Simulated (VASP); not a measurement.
A run of VASP 6.6.1:

File INCAR:

```
SYSTEM = DyMgF
ALGO = Normal ; EDIFF = 1E-6
ENCUT = 600 ; GGA = PE
GGA_COMPAT = .False. ; ISIF = 2
ISMEAR = 0 ; LASPH = .True.
LCHARG = .True. ; LELF = .True.
LMAXMIX = 6 ; LREAL = .False.
LVHAR = .True. ; LWAVE = .False.
NBANDS = 27 ; NELM = 200
PREC = Accurate ; SIGMA = 0.2
```

The input KPOINTS:

```
k-points
0
Gamma
  6 4 6
  0 0 0
```

POSCAR

```
DyMgF
1.0
    1.7363240058      3.0074013965      0.0000000000
   -5.2089720174      3.0074013965      0.0000000000
    0.0000000000     -2.0049342643      6.1464400406
Dy Mg F
2 2 2
Direct
    0.6136961635      0.2045653878      0.2273923269
    0.1136961635      0.7045653878      0.2273923269
    0.3196266144      0.4398755381      0.6392532288
    0.8196266144      0.9398755381      0.6392532288
    0.4868265172      0.4956088391      0.9736530343
    0.9868265172      0.9956088391      0.9736530343
```

Potentials or basis: VASP PAW PBE potentials, release 64 (Dy_3, Mg, F), 4f in core.

Run with:

```bash
$ cat potpaw_PBE.64/Dy_3/POTCAR potpaw_PBE.64/Mg/POTCAR potpaw_PBE.64/F/POTCAR > POTCAR
$ mpirun -np 1 vasp_std > vasp.out
```

Hardware: 1 thread of Intel(R) Xeon(R) 6975P-C (Granite Rapids), with other jobs on the host.

How long does it take, and how much memory?

Wall time 94 s on 1 thread of Intel(R) Xeon(R) 6975P-C (Granite Rapids), on a shared host, peak memory 0.38 GiB. Counts: scf iterations 13, k points 47.
